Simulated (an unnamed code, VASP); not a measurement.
# Two plane-wave programs on P

```xyz
4
Lattice="1.6552 -5.6427 0.0000 1.6552 5.6427 0.0000 0.0000 0.0000 4.5578" Properties=species:S:1:pos:R:3 pbc="T T T"
P     1.6552    4.5811    4.1645
P     1.6552   -1.0616    2.6721
P     1.6552   -4.5811    0.3932
P     1.6552    1.0616    1.8856
```

Alike in both runs: functional PBE; k mesh 12 × 12 × 8; occupations gaussian, width 0.01 eV; no spin polarisation.

The unnamed code relaxed the structure, and its values are those at the end. VASP's run is a single point on that final structure, the one shown.

|  | VASP | unnamed code |
| --- | --- | --- |
| version | VASP 6.6.1 | unnamed code |
| potentials or method | VASP PAW PBE potentials, release 64 (P) | scalar-relativistic, plane waves, PAW |
| plane-wave cutoff (eV) | 520 | 420 |
| valence electrons in the cell | 20 | 20 |

|  | VASP | unnamed code | unnamed code less VASP |
| --- | --- | --- | --- |
| gap on the k mesh at the Fermi level (eV) | 0.14 | 0.12 | -0.017 |
| least direct gap on the mesh (eV) | 0.14 | 0.12 | -0.017 |
| pressure (GPa) | -0.3 | 0.0 | +0.31 |
| rms of the force components (eV/Å) | 0.031 | 0.002 | -0.0293 |

Time and hardware:

|  | unnamed code | VASP |
| --- | --- | --- |
| wall time | 93 s | not given |
| run on | 1 thread | 1 core |
| processor | Arm Neoverse V2 | Intel Xeon 8259CL |
| launch command | `dft run input.yaml --threads 1 --pin off --max-ram 2560MiB --backend cpu --events-out ev --progress --plain --runs-dir out` | `mpirun -np 1 vasp_std > vasp.out` |

Each time is that of a single run on a shared host, so it is rough. The unnamed code's time covers its whole relaxation, of 5 steps. The unnamed code was a development build. These times show the scale of the cost.
